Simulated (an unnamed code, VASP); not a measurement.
Tl: VASP beside the unnamed code

```
CELL_PARAMETERS angstrom
1.78105 1.02829 8.24042
-1.78105 1.02829 8.24042
0.00000 -2.05658 8.24042
ATOMIC_POSITIONS crystal
Tl 0.77906 0.77906 0.77906
Tl 0.22094 0.22094 0.22094
Tl 0.00000 0.00000 0.00000
```

Alike in both runs: task single point; functional PBE; k mesh 9 × 9 × 9; occupations fermi-dirac, width 0.05 eV; no spin polarisation.

|  | VASP | unnamed code |
| --- | --- | --- |
| version | VASP 6.6.1 | unnamed code |
| potentials or method | VASP PAW PBE potentials, release 64 (Tl_d) | unnamed-code PAW |
| plane-wave cutoff (eV) | 520 | 420 |
| valence electrons in the cell | 39 | 39 |

|  | VASP | unnamed code | unnamed code less VASP |
| --- | --- | --- | --- |
| gap on the k mesh at the Fermi level (eV) | none | none | - |
| pressure (GPa) | 1.2 | 1.2 | +0.06 |
| traceless stress, the component that is largest in VASP (GPa) | 0.31 | 0.31 | +0.001 |
| rms of the force components (eV/Å) | 0.011 | 0.011 | +0.0001 |

Atom by atom the forces differ by 0.000 eV/Å (rms over components). A gap of «none» marks a metal or a gap that the smearing closes.

Neither program's run includes spin-orbit coupling.

Time and hardware:

- unnamed code: 2.7 s of wall time on 2 threads of an Intel Xeon Platinum 8581C (Emerald Rapids), started by `dft run input.yaml --threads 2 --pin off --max-ram 5120MiB --backend cpu --events-out ev --progress --plain --runs-dir out`.

Each time is that of a single run on a shared host, so it is rough. A time includes anything else that the run computed. The unnamed code was a development build.
